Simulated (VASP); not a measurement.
A run of VASP 6.6.1 is set up as follows.

The input INCAR:

```
PREC = Accurate
ENCUT = 520
EDIFF = 1E-8
ISMEAR = -1
SIGMA = 0.05
LREAL = False
LASPH = True
NELM = 100
ALGO = Normal
ISIF = 2
LWAVE = False
LCHARG = False
GGA = PE
LEFG = True
NBANDS = 18
```

Contents of KPOINTS:

```
regular mesh
0
Gamma
  15 15 15
```

Contents of POSCAR:

```
Lu
1.0
    0.0000000000      2.4689644329      2.4689644329
    2.4689644329      0.0000000000      2.4689644329
    2.4689644329      2.4689644329      0.0000000000
Lu
1
Direct
    0.0000000000      0.0000000000      0.0000000000
```

Potentials or basis: VASP PAW PBE potentials, release 64 (Lu).

The run is started by

```bash
$ cat potpaw_PBE.64/Lu/POTCAR > POTCAR
$ mpirun -np 1 vasp_std > vasp.out
```

Question: Predict the pressure.

Answer: -1.4 GPa.

Question: Estimate the band gap on the k mesh.

Answer: Zero (an odd number of electrons rules out a gap without spin polarisation).

Caveat: spin-orbit coupling is left out, which moves the levels of the heavy elements.

The VASP run behind this took 48 s of wall time on one MPI rank of AMD EPYC 9R45 (Zen 5). The host was shared with other jobs, which can slow a run.
